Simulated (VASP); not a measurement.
Set up this calculation in VASP 6.6.1, as the native input.

- Task: single point
- Functional: PBE
- Potentials or basis: VASP PAW PBE potentials, release 64 (Ti_sv, W_sv, N)
- Cutoff: 600 eV
- k mesh: 6 × 6 × 2
- Occupations: gaussian, width 0.1 eV
- Spin: collinear spin
- Starting moments: [1.0, 1.0, 1.0, 0.0, 0.0, 0.0, 0.0, 0.0] μB
- Dipole correction: no
- Further INCAR settings: ALGO = Normal; EDIFF = 1e-06; NBANDS = 49

The structure of Ti3WN4 lies in POSCAR:

```
Ti3WN4
1.0
    3.1020941400      0.0000000000      0.0000000000
   -1.5510470700      2.6864923300      0.0000000000
    0.0000000000      0.0000000000     12.1507627400
Ti W N
3 1 4
Direct
    0.3333333300      0.6666666700      0.7500000000
    0.3333333300      0.6666666700      0.2500000000
    0.3333333300      0.6666666700      0.5000000000
    0.3333333300      0.6666666700      0.0000000000
    0.0000000000      0.0000000000      0.6250000000
    0.0000000000      0.0000000000      0.8750000000
    0.0000000000      0.0000000000      0.1250000000
    0.0000000000      0.0000000000      0.3750000000
```

These files were run (other wordings do the same):

INCAR

```
SYSTEM = Ti3WN4
PREC     = Accurate       ! precision mode
ENCUT    = 600            ! plane-wave cutoff, eV
EDIFF    = 1E-6           ! SCF threshold, eV
ISMEAR   = 0              ! smearing method
SIGMA    = 0.1            ! smearing width, eV
LREAL    = .FALSE.        ! projectors in reciprocal space
LASPH    = .TRUE.         ! aspherical terms in the spheres
NELM     = 200            ! most SCF steps
ALGO     = Normal         ! electronic algorithm
ISIF     = 2              ! what is computed and relaxed
LWAVE    = .FALSE.        ! write WAVECAR
LCHARG   = .FALSE.        ! write CHGCAR
ISPIN    = 2              ! spin polarisation
MAGMOM   = 1 1 1 0 0 0 0 0 ! initial moments
LORBIT   = 11             ! projections on sites
LMAXMIX  = 4              ! l up to which the mixer works
GGA      = PE             ! functional
NBANDS   = 49             ! bands
GGA_COMPAT= .FALSE.
```

KPOINTS

```
regular mesh
0
G
  6 6 2
  0 0 0
```

Potentials or basis: VASP PAW PBE potentials, release 64 (Ti_sv, W_sv, N).

The run is started by

```sh
$ cat potpaw_PBE.64/Ti_sv/POTCAR potpaw_PBE.64/W_sv/POTCAR potpaw_PBE.64/N/POTCAR > POTCAR
$ mpirun -np 1 vasp_std > vasp.out
```

It gave:

```json
{
  "Pressure": "-42.2 GPa",
  "Largest force": "1.412 eV/Å",
  "Net moment": "1.91 μB per cell",
  "Site moments": "Ti +0.40, +0.67 (each value once); W +0.05; N -0.05, -0.02 (each value once) μB",
  "Valence electrons inside the program's atomic spheres": "Ti 10.05, 10.03 (each value once); W 11.60; N 3.55"
}
```

Caveat: the k points lie up to 0.39 Å⁻¹ apart; forces of over 1 eV/Å act on the atoms, so gaps and moduli don't describe the material at rest.

Wall time 4.7 min on 1 thread of Oxide Virtual Turin-like Processor, with other jobs on the host, peak memory 0.36 GiB.
